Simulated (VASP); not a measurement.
# Zr7Ge (P-6m2) in VASP: a series of runs, part 2 of 3

VASP 6.6.1. Earlier steps stand in the parts before.

## Step 3: Single point, PBE

INCAR

```
SYSTEM = Zr7Ge
PREC = Accurate ; ENCUT = 500
EDIFF = 1E-6 ; ISMEAR = 0
SIGMA = 0.2 ; LREAL = .FALSE.
LASPH = .TRUE. ; NELM = 120
ALGO = Normal ; ISIF = 2
LWAVE = .FALSE. ; LCHARG = .TRUE.
GGA = PE ; LELF = .TRUE.
LVHAR = .TRUE. ; NBANDS = 59
GGA_COMPAT = .FALSE.
```

KPOINTS

```
regular mesh
0
G
  3 3 3
  0 0 0
```

POSCAR

```
Zr7Ge
1.0
    6.3180610643     -0.0000000029      0.0000000000
   -3.1590305296      5.4716013858      0.0000000000
    0.0000000000      0.0000000000      5.1034981182
Zr Ge
7 1
Direct
    0.1660871232      0.3321742464      0.0000000000
    0.1660871232      0.8339128768      0.0000000000
    0.6678257536      0.8339128768      0.0000000000
    0.9884610209      0.4942305105      0.5000000000
    0.5057694895      0.4942305105      0.5000000000
    0.5057694895      0.0115389791      0.5000000000
    0.0000000000      0.0000000000      0.5000000000
    0.6666666667      0.3333333333      0.0000000000
```

Potentials or basis: VASP PAW PBE potentials, release 64 (Zr_sv, Ge_d).

Command:

```bash
$ cat potpaw_PBE.64/Zr_sv/POTCAR potpaw_PBE.64/Ge_d/POTCAR > POTCAR
$ mpirun -np 1 vasp_std > vasp.out
```

OUTCAR:

```text
SYSTEM = Zr7Ge
   PREC = Accurate
   ENCUT = 500
   EDIFF = 1E-6
   ISMEAR = 0
   LREAL = .FALSE.
   LASPH = .TRUE.
   NELM = 120
   ISIF = 2
   GGA = PE

 ion  position               nearest neighbor table
   1  0.166  0.332  0.000-   7 3.13   7 3.13   2 3.15   3 3.15   5 3.16   5 3.16   4 3.16   4 3.16
                             8 3.16   8 3.16   2 3.17   3 3.17
   2  0.166  0.834  0.000-   7 3.13   7 3.13   1 3.15   3 3.15   4 3.16   4 3.16   6 3.16   6 3.16
                             8 3.16   8 3.16   1 3.17   3 3.17
   3  0.668  0.834  0.000-   7 3.13   7 3.13   2 3.15   1 3.15   5 3.16   5 3.16   6 3.16   6 3.16
                             8 3.16   8 3.16   2 3.17   1 3.17
   4  0.988  0.494  0.500-   5 3.05   6 3.05   8 3.10   8 3.10   2 3.16   2 3.16   1 3.16   1 3.16
                             7 3.16   7 3.16   5 3.27   6 3.27
   5  0.506  0.494  0.500-   6 3.05   4 3.05   8 3.10   8 3.10   3 3.16   3 3.16   1 3.16   1 3.16
                             7 3.16   7 3.16   6 3.27   4 3.27
   6  0.506  0.012  0.500-   5 3.05   4 3.05   8 3.10   8 3.10   2 3.16   2 3.16   3 3.16   3 3.16
                             7 3.16   7 3.16   5 3.27   4 3.27
   7  0.000  0.000  0.500-   2 3.13   2 3.13   1 3.13   1 3.13   3 3.13   3 3.13   4 3.16   6 3.16
[... 193 lines left out ...]
      3     -39.5830      2.00000
      4     -39.5830      2.00000
      5     -39.5257      2.00000
      6     -39.5257      2.00000
[... 361 lines left out ...]
     58      10.4515      0.00000
     59      10.6982      0.00000

------------------------ aborting loop because EDIFF is reached ----------------------------------------

  FORCE on cell =-STRESS in cart. coord.  units (eV):
  Direction    XX          YY          ZZ          XY          YZ          ZX
  --------------------------------------------------------------------------------------
  -------------------------------------------------------------------------------------
  Total        0.0596573      0.0596573     -0.0743565      0.0000000      0.0000000      0.0000000
  in kB        0.5417611      0.5417611     -0.6752478      0.0000000      0.0000000      0.0000000
  external PRESSURE =       0.1360915 kB  Pullay stress =       0.0000000 kB

 VOLUME and BASIS-vectors are now :
 -----------------------------------------------------------------------------
  energy-cutoff  :      500.00
  volume of cell :      176.43
      direct lattice vectors                 reciprocal lattice vectors
     6.318061064 -0.000000003  0.000000000     0.158276406  0.091380926  0.000000000
    -3.159030530  5.471601386  0.000000000     0.000000000  0.182761852  0.000000000
     0.000000000  0.000000000  5.103498118     0.000000000  0.000000000  0.195944032

 POSITION                                       TOTAL-FORCE (eV/Angst)
 -----------------------------------------------------------------------------------
      0.00000      1.81753      0.00000        -0.000000     -0.000992      0.000000
     -1.58501      4.56284      0.00000        -0.000859      0.000496      0.000000
      1.58501      4.56284      0.00000         0.000859      0.000496      0.000000
      4.68387      2.70423      2.55175         0.006343      0.003662     -0.000000
      1.63419      2.70423      2.55175        -0.006343      0.003662     -0.000000
      3.15903      0.06314      2.55175        -0.000000     -0.007325     -0.000000
      0.00000      0.00000      2.55175         0.000000     -0.000000      0.000000
      3.15903      1.82387      0.00000         0.000000     -0.000000      0.000000
 -----------------------------------------------------------------------------------
    total drift:                                0.000001     -0.000001      0.000000

  FREE ENERGIE OF THE ION-ELECTRON SYSTEM (eV)
  ---------------------------------------------------
  free  energy   TOTEN  =       -65.1367737404 eV

  energy  without entropy=      -64.9358091342  energy(sigma->0) =      -65.03629144
```

OSZICAR:

```text
N       E                     dE             d eps       ncg     rms          rms(c)
DAV:   1     0.124088984734E+04    0.12409E+04   -0.48633E+04   910   0.234E+03
DAV:   2     0.101654670034E+03   -0.11392E+04   -0.11028E+04   845   0.775E+02
DAV:   3    -0.472838570282E+02   -0.14894E+03   -0.14376E+03   926   0.184E+02
DAV:   4    -0.666580811890E+02   -0.19374E+02   -0.18951E+02  1176   0.505E+01
DAV:   5    -0.676946640524E+02   -0.10366E+01   -0.10261E+01  1064   0.122E+01    0.282E+01
DAV:   6    -0.654858707856E+02    0.22088E+01   -0.62199E+00   936   0.117E+01    0.108E+01
DAV:   7    -0.652797494135E+02    0.20612E+00   -0.31731E+00   925   0.732E+00    0.356E+00
DAV:   8    -0.651283404144E+02    0.15141E+00   -0.12223E+00   920   0.412E+00    0.195E+00
DAV:   9    -0.651406124544E+02   -0.12272E-01   -0.20211E-01   960   0.227E+00    0.689E-01
DAV:  10    -0.651367017955E+02    0.39107E-02   -0.37877E-02   952   0.119E+00    0.252E-01
DAV:  11    -0.651367395779E+02   -0.37782E-04   -0.52149E-03   952   0.440E-01    0.117E-01
DAV:  12    -0.651368006643E+02   -0.61086E-04   -0.10963E-03   960   0.224E-01    0.341E-02
DAV:  13    -0.651367745924E+02    0.26072E-04   -0.11101E-04  1024   0.626E-02    0.188E-02
DAV:  14    -0.651367734977E+02    0.10946E-05   -0.11375E-05   976   0.154E-02    0.507E-03
DAV:  15    -0.651367737404E+02   -0.24266E-06   -0.68650E-07   512   0.520E-03
   1 F= -.65136774E+02 E0= -.65036291E+02  d E =-.200965E+00
```

stdout:

```text
POSCAR found type information on POSCAR ZrGe
 POSCAR found :  2 types and       8 ions
 scaLAPACK will be used
 LDA part: xc-table for (Slater+PW92), standard interpolation
 POSCAR, INCAR and KPOINTS ok, starting setup
 FFT: planning ... GRIDC
 FFT: planning ... GRID_SOFT
 FFT: planning ... GRID
 WAVECAR not read
 entering main loop
```

Wall time 2.8 min (1 thread of Intel Xeon (Emerald Rapids), shared host); peak memory 0.31 GiB.

Results:

| Property | Result |
| --- | --- |
| Free energy | -65.1368 eV |
| Pressure | 0.0 GPa |
| Largest force | 0.007 eV/Å |
| Band gap on the k mesh | zero (bands 49 and 50 overlap by 0.96 eV) |

Forces on the atoms (eV/Å):
```
Zr   0.000 -0.001  0.000
Zr  -0.001  0.000  0.000
Zr   0.001  0.000  0.000
Zr   0.006  0.004  0.000
Zr  -0.006  0.004  0.000
Zr   0.000 -0.007  0.000
Zr   0.000  0.000  0.000
Ge   0.000  0.000  0.000
```

Stress tensor (GPa, compression positive):
```
 0.05  0.00  0.00
 0.00  0.05  0.00
 0.00  0.00 -0.07
```

Caveat: the k points lie up to 0.41 Å⁻¹ apart, too coarse for converged energies and pressures of a metal.

## Step 4: Single point, PBE

INCAR

```
PREC = Accurate ; ENCUT = 500
EDIFF = 1E-6 ; ISMEAR = 0
SIGMA = 0.2 ; LREAL = False
LASPH = True ; NELM = 120
ALGO = Normal ; ISIF = 2
LWAVE = False ; LCHARG = False
GGA = PE ; NBANDS = 59
GGA_COMPAT = False
```

KPOINTS

```
regular mesh
0
Gamma
  3 3 3
```

POSCAR

```
Zr7Ge
1.0
    6.3292653482      0.0000000000      0.0000000000
   -3.1646326741      5.4813045788      0.0000000000
    0.0000000000      0.0000000000      5.0916102705
Zr Ge
7 1
Direct
   -0.0012107336      0.4993946332      0.0000000000
    0.5006053668      1.0012107336      0.0000000000
    0.5006053668      0.4993946332      0.0000000000
    0.1610353171      0.8389646829      0.5000000000
    0.1610353171      0.3220706343      0.5000000000
    0.6779293657      0.8389646829      0.5000000000
    0.6666666667      0.3333333333      0.5000000000
    0.0000000000      0.0000000000      0.0000000000
```

Command:

```bash
$ cat potpaw_PBE.64/Zr_sv/POTCAR potpaw_PBE.64/Ge_d/POTCAR > POTCAR
$ mpirun -np 1 vasp_std > vasp.out
```

Run time: 96 s. Hardware: 1 thread of Intel Xeon 8481C, shared host; peak memory 0.31 GiB.

The run converged. Its results:

```yaml
Free_energy: -65.1367 eV
Pressure: -0.1 GPa
Largest_force: 0.026 eV/Å
Band_gap_on_the_k_mesh: zero (bands 49 and 50 overlap by 0.93 eV)
```

Forces on the atoms (eV/Å):
```
Zr   0.001  0.000  0.000
Zr   0.000 -0.001  0.000
Zr  -0.001  0.000  0.000
Zr  -0.022  0.013  0.000
Zr   0.000 -0.026  0.000
Zr   0.022  0.013  0.000
Zr   0.000  0.000  0.000
Ge   0.000  0.000  0.000
```

Stress tensor (GPa, compression positive):
```
-0.13  0.00  0.00
 0.00 -0.13  0.00
 0.00  0.00  0.04
```

Levels at points of the mesh, in eV from the Fermi level:
```tsv
k point	band 46	band 47	band 48	band 49	band 50	band 51	band 52	band 53
(0.00, 0.00, 0.00)	-1.39	-0.97	-0.06	0.64	0.70	0.70	1.08	1.12
```

Caveat: the k points lie up to 0.41 Å⁻¹ apart, too coarse for converged energies and pressures of a metal.

(Part 2 of 3 ends here.)
